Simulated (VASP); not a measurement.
# Zr3H (P6_322) in VASP: a series of runs

The runs below take Zr3H through single point, with PBE.

Everything below comes from runs of VASP 6.6.1. Logs are shortened: lines on timing, memory, paths and dates and some standing lists are left out, and cuts for length are marked.

## Step 1: The cell of the first run

The structure is hexagonal, space group P6_322 (No. 182). The conventional cell has a = 5.625 Å, b = 5.625 Å, c = 5.220 Å, α = 90.00°, β = 90.00°, γ = 120.00°. Within 3.0 Å of Zr (site symmetry 2) lie 2 H at 2.29 Å. Within 3.0 Å of H (site symmetry 32) lie 6 Zr at 2.29 Å.

## Step 2: Single point, PBE

File INCAR:

```
PREC = Accurate ; ENCUT = 520
EDIFF = 1E-6 ; ISMEAR = 0
SIGMA = 0.2 ; LREAL = False
LASPH = True ; NELM = 80
ALGO = Normal ; ISIF = 2
LWAVE = False ; LCHARG = False
GGA = PE ; NBANDS = 47
```

File KPOINTS:

```
regular mesh
0
Gamma
  4 4 3
```

File POSCAR:

```
Zr3H
1.0
    5.6251860110      0.0000000000      0.0000000000
   -2.8125930055      4.8715539865      0.0000000000
    0.0000000000      0.0000000000      5.2202940580
Zr H
6 2
Direct
    0.6704833710      0.6704833710      0.0000000000
    0.6704833710      0.0000000000      0.5000000000
    0.0000000000      0.6704833710      0.5000000000
    0.3295166290      0.3295166290      0.5000000000
    0.0000000000      0.3295166290      0.0000000000
    0.3295166290      0.0000000000      0.0000000000
    0.3333333333      0.6666666667      0.2500000000
    0.6666666667      0.3333333333      0.7500000000
```

Potentials or basis: VASP PAW PBE potentials, release 64 (Zr_sv, H).

The run is started by

```
> cat potpaw_PBE.64/Zr_sv/POTCAR potpaw_PBE.64/H/POTCAR > POTCAR
> mpirun -np 1 vasp_std > vasp.out
```

OUTCAR:

```text
PREC = Accurate
   ENCUT = 520
   EDIFF = 1E-6
   ISMEAR = 0
   LREAL = False
   LASPH = True
   NELM = 80
   ISIF = 2
   GGA = PE

 ion  position               nearest neighbor table
   1  0.670  0.670  0.000-   8 2.29   7 2.29   2 3.20   2 3.20   3 3.20   3 3.20   5 3.21   6 3.21
                             4 3.24   4 3.24   6 3.27   5 3.27   5 3.27   6 3.27
   2  0.670  0.000  0.500-   8 2.29   7 2.29   1 3.20   5 3.20   1 3.20   5 3.20   3 3.21   4 3.21
                             6 3.24   6 3.24   3 3.27   4 3.27   4 3.27   3 3.27
   3  0.000  0.670  0.500-   7 2.29   8 2.29   6 3.20   6 3.20   1 3.20   1 3.20   4 3.21   2 3.21
                             5 3.24   5 3.24   2 3.27   4 3.27   4 3.27   2 3.27
   4  0.330  0.330  0.500-   7 2.29   8 2.29   6 3.20   6 3.20   5 3.20   5 3.20   3 3.21   2 3.21
                             1 3.24   1 3.24   2 3.27   3 3.27   3 3.27   2 3.27
   5  0.000  0.330  0.000-   8 2.29   7 2.29   2 3.20   2 3.20   4 3.20   4 3.20   1 3.21   6 3.21
                             3 3.24   3 3.24   6 3.27   1 3.27   1 3.27   6 3.27
   6  0.330  0.000  0.000-   7 2.29   8 2.29   3 3.20   4 3.20   3 3.20   4 3.20   5 3.21   1 3.21
                             2 3.24   2 3.24   5 3.27   1 3.27   1 3.27   5 3.27
   7  0.333  0.667  0.250-   6 2.29   3 2.29   5 2.29   2 2.29   4 2.29   1 2.29
   8  0.667  0.333  0.750-   2 2.29   5 2.29   3 2.29   6 2.29   1 2.29   4 2.29

  LATTYP: Found a hexagonal cell.
 ALAT       =     5.6251860110
 C/A-ratio  =     0.9280215886

  Lattice vectors:

 A1 = (   5.6251860110,   0.0000000000,   0.0000000000)
 A2 = (  -2.8125930055,   4.8715539865,   0.0000000000)
 A3 = (   0.0000000000,   0.0000000000,   5.2202940580)

Analysis of symmetry for initial positions (statically):
=====================================================================
 Subroutine PRICEL returns:
 Original cell was already a primitive cell.

 Routine SETGRP: Setting up the symmetry group for a
 hexagonal supercell.

 Subroutine GETGRP returns: Found 12 space group operations
 (whereof  6 operations were pure point group operations)
 out of a pool of 24 trial point group operations.

The static configuration has the point symmetry D_3 .
 The point group associated with its full space group is D_6 .

Analysis of symmetry for dynamics (positions and initial velocities):
=====================================================================
 Subroutine PRICEL returns:
 Original cell was already a primitive cell.

 Routine SETGRP: Setting up the symmetry group for a
[... 108 lines left out ...]
   ISIF   =      2    stress and relaxation
   ISYM   =      2    0-nonsym 1-usesym 2-fastsym
   POTIM  = 0.5000    time-step for ionic-motion
   TEBEG  =    0.0;   TEEND  =   0.0 temperature during run
   PSTRESS=    0.0 pullay stress
   NELECT =      74.0000    total number of electrons
   NUPDOWN=      -1.0000    fix difference up-down
   EMIN   =  10.00;   EMAX   =-10.00  energy-range for DOS
   EFERMI =   0.00;   METHOD = LEGACY
   ISMEAR =     0;   SIGMA  =   0.20  broadening in eV -4-tet -1-fermi 0-gaus
   EFERMI_NEDOS =   21; number of points for ismear=-14 and -15
   IALGO  =     38    algorithm
   IMIX   =      4    mixing-type and parameters
     AMIX     =   0.40;   BMIX     =  1.00
     AMIX_MAG =   1.60;   BMIX_MAG =  1.00
  volume/ion in A,a.u.               =      17.88       120.67
  Fermi-wavevector in a.u.,A,eV,Ry     =   1.314172  2.483425 23.497923  1.727049
  Thomas-Fermi vector in A             =   2.444444
   LORBIT       =      0    0 simple, 1 ext, 2 COOP (PROOUT), +10 PAW based schemes
   GGA     = PE    functional components
   LHFCALC =     F    Hartree Fock is set to
   AEXX    =    0.0000 exact exchange contribution
   IVDW    =     0    specifies the selected vdW correction
   LEPSILON=     F    determine dielectric tensor
   LRPA    =     F    only Hartree local field effects (RPA)
 non-spin polarized calculation
 Gauss-broadening in eV      SIGMA  =   0.20
  energy-cutoff  :      520.00
  volume of cell :      143.05
 maximum number of plane-waves:      3860
 NGX is ok and might be reduce to    42

 number of electron      74.0000002 magnetization

 Free energy of the ion-electron system (eV)
  ---------------------------------------------------
  ext. energy  EPLUGINS =         0.00000000
  ---------------------------------------------------
  free energy    TOTEN  =       -58.78148320 eV

  energy without entropy =      -58.57951986  energy(sigma->0) =      -58.68050153

 E-fermi :   8.9793     XC(G=0): -11.1494

 val. band max:        8.9492552632   @ k =   0.0000   0.0000   0.3333
 cond. band min:       9.0181090595   @ k =   0.2500   0.2500   0.3333
 fundamental gap:      0.0688537963
 Fermi energy:         8.9793121845

 k-point     1 :       0.0000    0.0000    0.0000
  band No.  band energies     occupation
      1     -39.8655      2.00000
      2     -39.7282      2.00000
      3     -39.7092      2.00000
      4     -39.7092      2.00000
      5     -39.7035      2.00000
      6     -39.7035      2.00000
[... 389 lines left out ...]
     46      11.0742      0.00000
     47      11.7896      0.00000

------------------------ aborting loop because EDIFF is reached ----------------------------------------

  FORCE on cell =-STRESS in cart. coord.  units (eV):
  Direction    XX          YY          ZZ          XY          YZ          ZX
  --------------------------------------------------------------------------------------
  -------------------------------------------------------------------------------------
  Total        0.1321763      0.1321763      0.1473112      0.0000000      0.0000000      0.0000000
  in kB        1.4803515      1.4803515      1.6498593      0.0000000      0.0000000      0.0000000
  external PRESSURE =       1.5368541 kB  Pullay stress =       0.0000000 kB

 VOLUME and BASIS-vectors are now :
 -----------------------------------------------------------------------------
  energy-cutoff  :      520.00
  volume of cell :      143.05
      direct lattice vectors                 reciprocal lattice vectors
     5.625186011  0.000000000  0.000000000     0.177771899  0.102636654  0.000000000
    -2.812593006  4.871553987  0.000000000     0.000000000  0.205273308  0.000000000
     0.000000000  0.000000000  5.220294058     0.000000000  0.000000000  0.191560090

 POSITION                                       TOTAL-FORCE (eV/Angst)
 -----------------------------------------------------------------------------------
      1.88580      3.26630      0.00000        -0.007791     -0.013495      0.000000
      3.77159      0.00000      2.61015        -0.015582     -0.000000     -0.000000
     -1.88580      3.26630      2.61015         0.007791     -0.013495     -0.000000
      0.92680      1.60526      2.61015         0.007791      0.013495      0.000000
     -0.92680      1.60526      0.00000        -0.007791      0.013495     -0.000000
      1.85359      0.00000      0.00000         0.015582     -0.000000      0.000000
     -0.00000      3.24770      1.30507         0.000000     -0.000000     -0.000000
      2.81259      1.62385      3.91522        -0.000000     -0.000000     -0.000000
 -----------------------------------------------------------------------------------
    total drift:                               -0.000001      0.000000     -0.000000

  FREE ENERGIE OF THE ION-ELECTRON SYSTEM (eV)
  ---------------------------------------------------
  free  energy   TOTEN  =       -58.7814831982 eV

  energy  without entropy=      -58.5795198571  energy(sigma->0) =      -58.68050153
```

OSZICAR:

```text
N       E                     dE             d eps       ncg     rms          rms(c)
DAV:   1     0.792812794300E+03    0.79281E+03   -0.39564E+04   752   0.158E+03
DAV:   2     0.117106112146E+02   -0.78110E+03   -0.76443E+03   824   0.477E+02
DAV:   3    -0.553030421470E+02   -0.67014E+02   -0.65085E+02  1224   0.101E+02
DAV:   4    -0.613563995313E+02   -0.60534E+01   -0.59244E+01  1120   0.278E+01
DAV:   5    -0.617162871326E+02   -0.35989E+00   -0.35947E+00  1050   0.542E+00    0.264E+01
DAV:   6    -0.591860725264E+02    0.25302E+01   -0.44846E+00   802   0.102E+01    0.103E+01
DAV:   7    -0.587540801307E+02    0.43199E+00   -0.25967E+00   972   0.678E+00    0.190E+00
DAV:   8    -0.587795817354E+02   -0.25502E-01   -0.29680E-01   944   0.200E+00    0.878E-01
DAV:   9    -0.587817368862E+02   -0.21552E-02   -0.28479E-02   908   0.806E-01    0.272E-01
DAV:  10    -0.587815123677E+02    0.22452E-03   -0.35121E-03   992   0.208E-01    0.777E-02
DAV:  11    -0.587814974624E+02    0.14905E-04   -0.26344E-04   986   0.952E-02    0.284E-02
DAV:  12    -0.587814836402E+02    0.13822E-04   -0.27832E-05   864   0.284E-02    0.526E-03
DAV:  13    -0.587814831982E+02    0.44207E-06   -0.41247E-06   689   0.100E-02
   1 F= -.58781483E+02 E0= -.58680502E+02  d E =-.201963E+00
```

Run time: 57 s. Hardware: 1 thread of Intel Xeon Platinum 8488C (Sapphire Rapids), shared host; peak memory 0.25 GiB.

What came out:

- Free energy: -58.7815 eV
- Pressure: 0.2 GPa
- Largest force: 0.016 eV/Å
- Band gap on the k mesh: zero (bands 37 and 38 overlap by 0.37 eV)

Forces on the atoms (eV/Å):
```
Zr  -0.008 -0.013  0.000
Zr  -0.016  0.000  0.000
Zr   0.008 -0.013  0.000
Zr   0.008  0.013  0.000
Zr  -0.008  0.013  0.000
Zr   0.016  0.000  0.000
H    0.000  0.000  0.000
H    0.000  0.000  0.000
```

Caveat: the k points lie up to 0.40 Å⁻¹ apart.

## Step 3: Single point, PBE

File INCAR:

```
ALGO = Normal ; EDIFF = 1E-7
ENCUT = 520 ; GGA = PE
ISIF = 2 ; ISMEAR = 0
LASPH = T ; LCHARG = T
LELF = T ; LREAL = F
LVHAR = T ; LWAVE = F
NBANDS = 47 ; NELM = 60
PREC = Accurate ; SIGMA = 0.2
```

File KPOINTS:

```
k-points
0
Gamma
  4 6 6
```

File POSCAR:

```
Zr3H
1.0
    0.0000000000      0.0000000000      5.2364109666
    5.6164565043      0.0000000000      0.0000000000
   -2.8082282522      4.8639940120      0.0000000000
Zr H
6 2
Direct
    0.0000000000      0.6704822771      0.6704822771
    0.5000000000      0.6704822771      0.0000000000
    0.5000000000      0.0000000000      0.6704822771
    0.5000000000      0.3295177229      0.3295177229
    0.0000000000      0.0000000000      0.3295177229
    0.0000000000      0.3295177229      0.0000000000
    0.2500000000      0.3333333333      0.6666666667
    0.7500000000      0.6666666667      0.3333333333
```

Potentials or basis: VASP PAW PBE potentials, release 64 (Zr_sv, H).

The run is started by

```
> cat potpaw_PBE.64/Zr_sv/POTCAR potpaw_PBE.64/H/POTCAR > POTCAR
> mpirun -np 1 vasp_std > vasp.out
```

It took 2.9 min on 1 thread of Intel Xeon Platinum 8488C (Sapphire Rapids), shared host; peak memory 0.3 GiB.

The run converged. Its results:

```yaml
Free_energy: -58.8295 eV
Pressure: 0.2 GPa
Largest_force: 0.015 eV/Å
Band_gap_on_the_k_mesh: zero (bands 37 and 38 overlap by 0.86 eV)
```

Forces on the atoms (eV/Å):
```
Zr  -0.007 -0.013  0.000
Zr  -0.015  0.000  0.000
Zr   0.007 -0.013  0.000
Zr   0.007  0.013  0.000
Zr  -0.007  0.013  0.000
Zr   0.015  0.000  0.000
H    0.000  0.000  0.000
H    0.000  0.000  0.000
```

Stress tensor (GPa, compression positive):
```
0.24 0.00 0.00
0.00 0.24 0.00
0.00 0.00 0.06
```

Levels at points of the mesh, in eV from the Fermi level:
| k point | band 34 | band 35 | band 36 | band 37 | band 38 | band 39 |
| --- | --- | --- | --- | --- | --- | --- |
| (0.00, 0.00, 0.00) | -1.28 | -0.08 | -0.08 | 0.19 | 0.19 | 0.29 |
| (0.50, 0.00, 0.00) | -1.25 | -0.14 | -0.14 | -0.14 | -0.14 | -0.10 |
| (0.00, 0.50, 0.00) | -1.14 | -1.08 | -0.48 | 0.30 | 0.37 | 0.42 |
| (0.50, 0.50, 0.00) | -0.85 | -0.74 | -0.74 | -0.19 | -0.19 | -0.08 |

The gap in the log of VASP goes by the Fermi energy; the results here count the filled bands.